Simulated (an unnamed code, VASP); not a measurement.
One calculation of KLiF2, two programs

File INCAR:

```
SYSTEM = KLiF2
  PREC = Accurate
  ENCUT = 520
  EDIFF = 1E-6
  ISMEAR = 0
  SIGMA = 0.01
  LREAL = .False.
  LASPH = .True.
  NELM = 80
  ALGO = Normal
  ISIF = 2
  LWAVE = .False.
  LCHARG = .True.
  GGA = PE
  LELF = .True.
  LVHAR = .True.
  NBANDS = 21
```

Contents of KPOINTS:

```
Automatic mesh
0
Gamma
  8 8 8
  0 0 0
```

POSCAR

```
KLiF2
1.0
    1.6483823276      0.9516939806      5.6433406284
   -1.6483823276      0.9516939806      5.6433406284
    0.0000000000     -1.9033879611      5.6433406284
Li K F
1 1 2
Direct
    1.0000000000      0.0000000000      0.0000000000
    0.5000000000      0.5000000000      0.5000000000
    0.2680733507      0.2680733507      0.2680733507
    0.7319266493      0.7319266493      0.7319266493
```

Input for the unnamed code:

```yaml
crystal:
  lattice:
    - [1.6483823276, 0.9516939806, 5.6433406284]
    - [-1.6483823276, 0.9516939806, 5.6433406284]
    - [0.0, -1.9033879611, 5.6433406284]
  atoms:
    - { symbol: Li, position: [1.0, 0.0, 0.0] }
    - { symbol: K, position: [0.5, 0.5, 0.5] }
    - { symbol: F, position: [0.2680733507, 0.2680733507, 0.2680733507] }
    - { symbol: F, position: [0.7319266493, 0.7319266493, 0.7319266493] }
kpoints:
  mp_grid: { grid: [8, 8, 8] }
hamiltonian:
  xc: pbe
scf:
  occupations: { method: fixed }
  n_extra_bands: 5
output:
  forces: true
  stress: true
  eigenvalues: true
```

Alike in both runs: task single point; functional PBE; k mesh 8 × 8 × 8; no spin polarisation.

|  | VASP | unnamed code |
| --- | --- | --- |
| version | VASP 6.6.1 | unnamed code |
| potentials or method | VASP PAW PBE potentials, release 64 (Li_sv, K_sv, F) | plane waves, PAW |
| plane-wave cutoff (eV) | 520 | 420 |
| occupations | gaussian, width 0.01 eV | fixed |
| valence electrons in the cell | 26 | 26 |

```tsv
	VASP	unnamed code	unnamed code less VASP
gap on the k mesh at the Fermi level (eV)	6.59	6.61	+0.014
rms of the force components (eV/Å)	0.037	0.025	-0.0118
```

Atom by atom the forces differ by 0.012 eV/Å (rms over components).

Noted on VASP's run: the cutoff is under 1.25 times that of the potentials, so the pressure is a little rough.

Time and hardware:

- unnamed code: 1.6 s of wall time on 2 threads of an Arm Neoverse V1, started by `dft run input.yaml --threads 2 --pin off --max-ram 2764MiB --backend cpu --events-out ev --progress --plain --runs-dir out`.

Each run was timed once on a host shared with other jobs, which can slow it. A time includes anything else that the run computed. The unnamed code was a development build. These times show the scale of the cost.
